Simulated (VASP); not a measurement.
Set up this calculation in VASP 6.6.1, as the native input.

| Property | Result |
| --- | --- |
| Task | single point |
| Functional | r2SCAN |
| Potentials or basis | VASP PAW PBE potentials, release 64 (Pd) |
| Cutoff | 550 eV |
| k mesh | 12 × 12 × 12 |
| Occupations | fermi-dirac, width 0.02 eV |
| Spin | no spin polarisation |
| Dipole correction | no |
| Further INCAR settings | ALGO = Normal; EDIFF = 1e-06; NBANDS = 11 |

The system is Pd.

```xyz
1
Lattice="0.0000 1.9528 1.9528 1.9528 0.0000 1.9528 1.9528 1.9528 0.0000" Properties=species:S:1:pos:R:3 pbc="T T T"
Pd    0.0000    0.0000    0.0000
```

One way to write it, as run:

POSCAR

```
Pd
1.0
    0.0000000000      1.9528092299      1.9528092299
    1.9528092299      0.0000000000      1.9528092299
    1.9528092299      1.9528092299      0.0000000000
Pd
1
Direct
    0.0000000000      0.0000000000      0.0000000000
```

INCAR.step1

```
SYSTEM = Pd
ALGO = Normal ; EDIFF = 1E-5
ENCUT = 550 ; GGA = PE
GGA_COMPAT = .False. ; ISMEAR = -1
LASPH = .True. ; LCHARG = .False.
LREAL = .False. ; LWAVE = .True.
NBANDS = 11 ; NELM = 120
PREC = Accurate ; SIGMA = 0.02
```

INCAR.step2

```
SYSTEM = Pd
ALGO = Normal ; EDIFF = 1E-6
ENCUT = 550 ; GGA_COMPAT = .False.
ISIF = 2 ; ISMEAR = -1
ISTART = 1 ; LASPH = .True.
LCHARG = .False. ; LMIXTAU = .True.
LREAL = .False. ; LWAVE = .False.
METAGGA = R2SCAN ; NBANDS = 11
NELM = 120 ; PREC = Accurate
SIGMA = 0.02
```

KPOINTS

```
k-points
0
Gamma
  12 12 12
  0 0 0
```

Potentials or basis: VASP PAW PBE potentials, release 64 (Pd).

Run with:

```sh
$ cat potpaw_PBE.64/Pd/POTCAR > POTCAR
$ cp INCAR.step1 INCAR
$ mpirun -np 1 vasp_std > vasp.out
$ cp INCAR.step2 INCAR
$ mpirun -np 1 vasp_std > vasp.out
```

It gave:

* Pressure: 0.7 GPa
* Band gap on the k mesh: zero (bands 5 and 6 overlap by 1.65 eV)

Caveat: the PAW data sets were made with another functional, which shifts forces and pressure a little.

Run time: 27 s on 1 thread of Intel Xeon 8481C (shared host), peak memory 0.15 GiB.
